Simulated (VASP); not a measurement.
Crystal: AlP.

```xyz
2
Lattice="0.0000 2.7255 2.7255 2.7255 0.0000 2.7255 2.7255 2.7255 0.0000" Properties=species:S:1:pos:R:3 pbc="T T T"
P     4.0882    4.0882    4.0882
Al    0.0000    0.0000    0.0000
```

| Property | Result |
| --- | --- |
| Program | VASP 6.6.1 |
| Task | relaxation of cell and atoms |
| Functional | BLYP |
| Potentials or basis | VASP PAW PBE potentials, release 64 (P, Al) |
| Cutoff | 500 eV |
| k mesh | 8 × 8 × 8 |
| Occupations | fermi-dirac, width 0.05 eV |
| Spin | no spin polarisation |

At the start: pressure 5.3 GPa; volume 20.25 Å³/atom.

Problem. Where does the relaxation end?

Solution. Over 3 steps the energy falls by 20.0 meV/atom and the volume is 21.53 Å³/atom (+6.3 %); space group F-43m (No. 216, to 0.05 Å).

Step by step:
```
step  energy change (eV)  largest force (eV/Å)  pressure (GPa)  volume (Å³)
   1              0.0000                0.0000            5.27        40.49
   2             -0.0289                0.0000           -2.34        44.52
   3             -0.0399                0.0000            0.00        43.06
```

Final structure:
```cif
data_structure
_symmetry_space_group_name_H-M 'P 1'
_symmetry_Int_Tables_number 1
_cell_length_a 3.9341
_cell_length_b 3.9341
_cell_length_c 3.9341
_cell_angle_alpha 60.000
_cell_angle_beta 60.000
_cell_angle_gamma 60.000
_cell_volume 43.06
loop_
_atom_site_label
_atom_site_type_symbol
_atom_site_fract_x
_atom_site_fract_y
_atom_site_fract_z
_atom_site_occupancy
P1 P 0.75000 0.75000 0.75000 1
Al1 Al 0.00000 0.00000 0.00000 1
```

Caveat: the PAW data sets were made with another functional, which shifts forces and pressure a little.

The BLYP cell relaxation behind this (2 atoms in its input) needed 34 s (wall time) on one MPI rank of AMD EPYC 9R45 (Zen 5). The command was `mpirun -np 1 vasp_std > vasp.out`. The host was shared with other jobs.
